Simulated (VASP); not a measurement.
# Ca (I4/mmm) in VASP: single point with PBE

Aim: the single point of Ca with PBE.

Program: VASP 6.6.1. These are calculated values, not measurements. Logs are shortened: lines on timing, memory, paths and dates and some standing lists are left out, and cuts for length are marked.

## 1. The cell of the first run

Symmetry: I4/mmm, No. 139, tetragonal system. The conventional cell has a = 3.952 Å, b = 3.952 Å, c = 5.365 Å, α = 90.00°, β = 90.00°, γ = 90.00°. Ca (site symmetry 4/mmm) has 12 Ca at 3.87 to 3.95 Å within 5.1 Å.

## 2. Single point, PBE

Input file INCAR:

```
PREC     = Accurate       # precision mode
ENCUT    = 520            # plane-wave cutoff, eV
EDIFF    = 1E-6           # SCF threshold, eV
ISMEAR   = -1             # smearing method
SIGMA    = 0.05           # smearing width, eV
LREAL    = False          # projectors in reciprocal space
LASPH    = True           # aspherical terms in the spheres
NELM     = 100            # most SCF steps
ALGO     = Normal         # electronic algorithm
ISIF     = 2              # what is computed and relaxed
LWAVE    = False          # write WAVECAR
LCHARG   = False          # write CHGCAR
GGA      = PE             # functional
NBANDS   = 11             # bands
```

Input file KPOINTS:

```
Automatic mesh
0
Gamma
  8 8 8
```

Input file POSCAR:

```
Ca
1.0
    0.0000000000      2.7942000000      2.7942000000
    2.6824320000      0.0000000000      2.7942000000
    2.6824320000      2.7942000000      0.0000000000
Ca
1
Direct
    0.0000000000      0.0000000000      0.0000000000
```

Potentials or basis: VASP PAW PBE potentials, release 64 (Ca_sv).

Launch:

```sh
$ cat potpaw_PBE.64/Ca_sv/POTCAR > POTCAR
$ mpirun -np 1 vasp_std > vasp.out
```

OUTCAR:

```text
PREC = Accurate
   ENCUT = 520
   EDIFF = 1E-6
   ISMEAR = -1
   LREAL = False
   LASPH = True
   NELM = 100
   ISIF = 2
   GGA = PE

 ion  position               nearest neighbor table
   1  0.000  0.000  0.000-

  LATTYP: Found a body centered tetragonal cell.
 ALAT       =     3.9515955360
 C/A-ratio  =     1.3576450199

  Lattice vectors:

 A1 = (  -2.6824320000,   0.0000000000,  -2.7942000000)
 A2 = (  -2.6824320000,   0.0000000000,   2.7942000000)
 A3 = (   2.6824320000,   2.7942000000,   0.0000000000)

Analysis of symmetry for initial positions (statically):
=====================================================================
 Subroutine PRICEL returns:
 Original cell was already a primitive cell.

 Routine SETGRP: Setting up the symmetry group for a
 body centered tetragonal supercell.

 Subroutine GETGRP returns: Found 16 space group operations
 (whereof 16 operations were pure point group operations)
 out of a pool of 16 trial point group operations.

The static configuration has the point symmetry D_4h.

Analysis of symmetry for dynamics (positions and initial velocities):
=====================================================================
 Subroutine PRICEL returns:
 Original cell was already a primitive cell.

 Routine SETGRP: Setting up the symmetry group for a
 body centered tetragonal supercell.

 Subroutine GETGRP returns: Found 16 space group operations
 (whereof 16 operations were pure point group operations)
 out of a pool of 16 trial point group operations.

The dynamic configuration has the point symmetry D_4h.

 Subroutine INISYM returns: Found 16 space group operations
 (whereof 16 operations are pure point group operations),
 and found     1 'primitive' translations

----------------------------------------------------------------------------------------

                                     Primitive cell

  volume of cell :      41.8865

  direct lattice vectors                    reciprocal lattice vectors
     0.000000000  2.794200000  2.794200000    -0.186398015  0.178942094  0.178942094
     2.682432000  0.000000000  2.794200000     0.186398015 -0.178942094  0.178942094
     2.682432000  2.794200000  0.000000000     0.186398015  0.178942094 -0.178942094

  length of vectors
     3.951595536  3.873369989  3.873369989     0.314300439  0.314300439  0.314300439

  position of ions in fractional coordinates (direct lattice)
     0.000000000  0.000000000  0.000000000

  ion indices of the primitive-cell ions
   primitive index   ion index
                 1           1

----------------------------------------------------------------------------------------

 KPOINTS: Automatic mesh

Automatic generation of k-mesh.
 Grid dimensions read from file:
 generate k-points for:    8    8    8

 Generating k-lattice:

  Cartesian coordinates                     Fractional coordinates (reciprocal lattice)
    -0.023299752  0.022367762  0.022367762     0.125000000  0.000000000  0.000000000
     0.023299752 -0.022367762  0.022367762     0.000000000  0.125000000 -0.000000000
     0.023299752  0.022367762 -0.022367762     0.000000000 -0.000000000  0.125000000

  Length of vectors
     0.039287555  0.039287555  0.039287555

  Shift w.r.t. Gamma in fractional coordinates (k-lattice)
     0.000000000  0.000000000  0.000000000

 Subroutine IBZKPT returns following result:
 ===========================================

 Found     59 irreducible k-points:

 Following reciprocal coordinates:
            Coordinates               Weight
  0.000000  0.000000  0.000000      1.000000
  0.125000  0.000000  0.000000      8.000000
  0.250000  0.000000  0.000000      8.000000
  0.375000  0.000000  0.000000      8.000000
  0.500000  0.000000  0.000000      4.000000
  0.125000  0.125000  0.000000      4.000000
[... 16 lines left out ...]
  0.250000  0.125000  0.125000      4.000000
  0.375000  0.125000  0.125000      8.000000
 [... further k-points ...]
   k-points           NKPTS =     59   k-points in BZ     NKDIM =     59   number of bands    NBANDS=     11
   number of dos      NEDOS =    301   number of ions     NIONS =      1
   total plane-waves  NPLWV =  27000
   dimension x,y,z NGX =    30 NGY =   30 NGZ =   30
   dimension x,y,z NGXF=    60 NGYF=   60 NGZF=   60
   ions per type =               1
   NGX,Y,Z   is equivalent  to a cutoff of  12.62, 12.88, 12.88 a.u.
   NGXF,Y,Z  is equivalent  to a cutoff of  25.24, 25.75, 25.75 a.u.
 SYSTEM =  unknown system
   PREC   = accura    normal or accurate (medium, high low for compatibility)
   ISTART =      0    job   : 0-new  1-cont  2-samecut
   ICHARG =      2    charge: 1-file 2-atom 10-const
   ISPIN  =      1    spin polarized calculation?
   LNONCOLLINEAR =      F non collinear calculations
   LSORBIT =      F    spin-orbit coupling
   LASPH  =      T    aspherical Exc in radial PAW
   ENCUT  =  520.0 eV  38.22 Ry    6.18 a.u.   7.35  7.20  7.20*2*pi/ulx,y,z
   NELM   =    100;   NELMIN=  2; NELMDL= -5     # of ELM steps
   EDIFF  = 0.1E-05   stopping-criterion for ELM
   LREAL  =      F    real-space projection
   EDIFFG = 0.1E-04   stopping-criterion for IOM
   NSW    =      0    number of steps for IOM
   IBRION =     -1    ionic relax: 0-MD 1-quasi-New 2-CG
   NFREE  =      0    steps in history (QN), initial steepest desc. (CG)
   ISIF   =      2    stress and relaxation
   ISYM   =      2    0-nonsym 1-usesym 2-fastsym
   POTIM  = 0.5000    time-step for ionic-motion
   TEBEG  =    0.0;   TEEND  =   0.0 temperature during run
   PSTRESS=    0.0 pullay stress
   NELECT =      10.0000    total number of electrons
   NUPDOWN=      -1.0000    fix difference up-down
   EMIN   =  10.00;   EMAX   =-10.00  energy-range for DOS
   EFERMI =   0.00;   METHOD = LEGACY
   ISMEAR =    -1;   SIGMA  =   0.05  broadening in eV -4-tet -1-fermi 0-gaus
   EFERMI_NEDOS =   21; number of points for ismear=-14 and -15
   IALGO  =     38    algorithm
   IMIX   =      4    mixing-type and parameters
     AMIX     =   0.40;   BMIX     =  1.00
     AMIX_MAG =   1.60;   BMIX_MAG =  1.00
  volume/ion in A,a.u.               =      41.89       282.66
  Fermi-wavevector in a.u.,A,eV,Ry     =   1.015587  1.919180 14.033267  1.031416
  Thomas-Fermi vector in A             =   2.148881
   LORBIT       =      0    0 simple, 1 ext, 2 COOP (PROOUT), +10 PAW based schemes
   GGA     = PE    functional components
   LHFCALC =     F    Hartree Fock is set to
   AEXX    =    0.0000 exact exchange contribution
   IVDW    =     0    specifies the selected vdW correction
   LEPSILON=     F    determine dielectric tensor
   LRPA    =     F    only Hartree local field effects (RPA)
 non-spin polarized calculation
  energy-cutoff  :      520.00
  volume of cell :       41.89
 maximum number of plane-waves:      1158
 NGX is ok and might be reduce to    30

 number of electron      10.0000000 magnetization

 Free energy of the ion-electron system (eV)
  ---------------------------------------------------
  ext. energy  EPLUGINS =         0.00000000
  ---------------------------------------------------
  free energy    TOTEN  =        -1.93409988 eV

  energy without entropy =       -1.92257094  energy(sigma->0) =       -1.92833541

 E-fermi :   1.9563     XC(G=0):  -7.7582

 val. band max:        1.9328078795   @ k =  -0.2500   0.3750   0.2500
 cond. band min:       1.9936006406   @ k =  -0.3750   0.1250   0.1250
 fundamental gap:      0.0607927610
 Fermi energy:         1.9563133996

 k-point     1 :       0.0000    0.0000    0.0000
  band No.  band energies     occupation
      1     -40.0053      2.00000
      2     -20.9225      2.00000
      3     -20.9225      2.00000
      4     -20.9195      2.00000
      5      -2.0493      2.00000
      6       4.2850      0.00000
      7       4.2850      0.00000
      8       4.4634      0.00000
      9       5.2979      0.00000
     10       5.5270      0.00000
     11      11.1551      0.00000

 k-point     2 :       0.1250    0.0000    0.0000
  band No.  band energies     occupation
      1     -40.0032      2.00000
      2     -20.9427      2.00000
      3     -20.9260      2.00000
      4     -20.9228      2.00000
      5      -1.7820      2.00000
      6       4.0570      0.00000
      7       4.3696      0.00000
      8       4.5084      0.00000
      9       5.2422      0.00000
     10       5.4397      0.00000
     11      11.2883      0.00000

 k-point     3 :       0.2500    0.0000    0.0000
  band No.  band energies     occupation
      1     -39.9982      2.00000
      2     -20.9933      2.00000
      3     -20.9344      2.00000
      4     -20.9283      2.00000
      5      -1.0228      2.00000
      6       3.4160      0.00000
      7       4.3775      0.00000
      8       4.5742      0.00000
      9       5.3913      0.00000
     10       5.4646      0.00000
     11       9.4382      0.00000

 k-point     4 :       0.3750    0.0000    0.0000
  band No.  band energies     occupation
      1     -39.9932      2.00000
      2     -21.0433      2.00000
      3     -20.9429      2.00000
      4     -20.9337      2.00000
      5       0.0835      2.00000
      6       2.5905      0.00001
      7       4.1975      0.00000
      8       4.4274      0.00000
      9       5.8356      0.00000
     10       5.8794      0.00000
     11       7.8637      0.00000
[... 239 lines left out ...]
 k-point    22 :       0.0000    0.1250    0.1250
  band No.  band energies     occupation
      1     -40.0023      2.00000
      2     -20.9406      2.00000
      3     -20.9311      2.00000
      4     -20.9311      2.00000
      5      -1.6745      2.00000
      6       4.0747      0.00000
      7       4.4172      0.00000
      8       4.4172      0.00000
      9       5.2023      0.00000
     10       5.4047      0.00000
     11      11.5688      0.00000

 k-point    23 :       0.2500    0.1250    0.1250
  band No.  band energies     occupation
      1     -40.0004      2.00000
      2     -20.9644      2.00000
      3     -20.9362      2.00000
      4     -20.9284      2.00000
      5      -1.3689      2.00000
      6       3.7440      0.00000
      7       4.4762      0.00000
      8       4.5697      0.00000
      9       4.9592      0.00000
     10       5.5890      0.00000
     11      10.7677      0.00000

 k-point    24 :       0.3750    0.1250    0.1250
  band No.  band energies     occupation
      1     -39.9954      2.00000
      2     -21.0077      2.00000
      3     -20.9485      2.00000
      4     -20.9368      2.00000
      5      -0.5015      2.00000
      6       3.2032      0.00000
      7       4.2019      0.00000
      8       4.5208      0.00000
      9       5.1828      0.00000
     10       5.9250      0.00000
     11       9.0068      0.00000

 [... further k-points ...]

------------------------ aborting loop because EDIFF is reached ----------------------------------------

  FORCE on cell =-STRESS in cart. coord.  units (eV):
  Direction    XX          YY          ZZ          XY          YZ          ZX
  --------------------------------------------------------------------------------------
  -------------------------------------------------------------------------------------
  Total        0.0665860      0.0131238      0.0131238      0.0000000      0.0000000     -0.0000000
  in kB        2.5469456      0.5019917      0.5019917      0.0000000      0.0000000     -0.0000000
  external PRESSURE =       1.1836430 kB  Pullay stress =       0.0000000 kB

 VOLUME and BASIS-vectors are now :
 -----------------------------------------------------------------------------
  energy-cutoff  :      520.00
  volume of cell :       41.89
      direct lattice vectors                 reciprocal lattice vectors
     0.000000000  2.794200000  2.794200000    -0.186398015  0.178942094  0.178942094
     2.682432000  0.000000000  2.794200000     0.186398015 -0.178942094  0.178942094
     2.682432000  2.794200000  0.000000000     0.186398015  0.178942094 -0.178942094

 POSITION                                       TOTAL-FORCE (eV/Angst)
 -----------------------------------------------------------------------------------
      0.00000      0.00000      0.00000         0.000000      0.000000     -0.000000
 -----------------------------------------------------------------------------------
    total drift:                               -0.000000     -0.000000     -0.000000

  FREE ENERGIE OF THE ION-ELECTRON SYSTEM (eV)
  ---------------------------------------------------
  free  energy   TOTEN  =        -1.9340998771 eV

  energy  without entropy=       -1.9225709382  energy(sigma->0) =       -1.92833541
```

It took 16 s on 1 thread of AMD EPYC 7R13 (Zen 3), shared host; peak memory 0.15 GiB.

What came out:

* Free energy: -1.9341 eV
* Pressure: 0.1 GPa
* Band gap on the k mesh: zero (bands 5 and 6 overlap by 0.37 eV)

The gap in the log of VASP goes by the Fermi energy; the results here count the filled bands.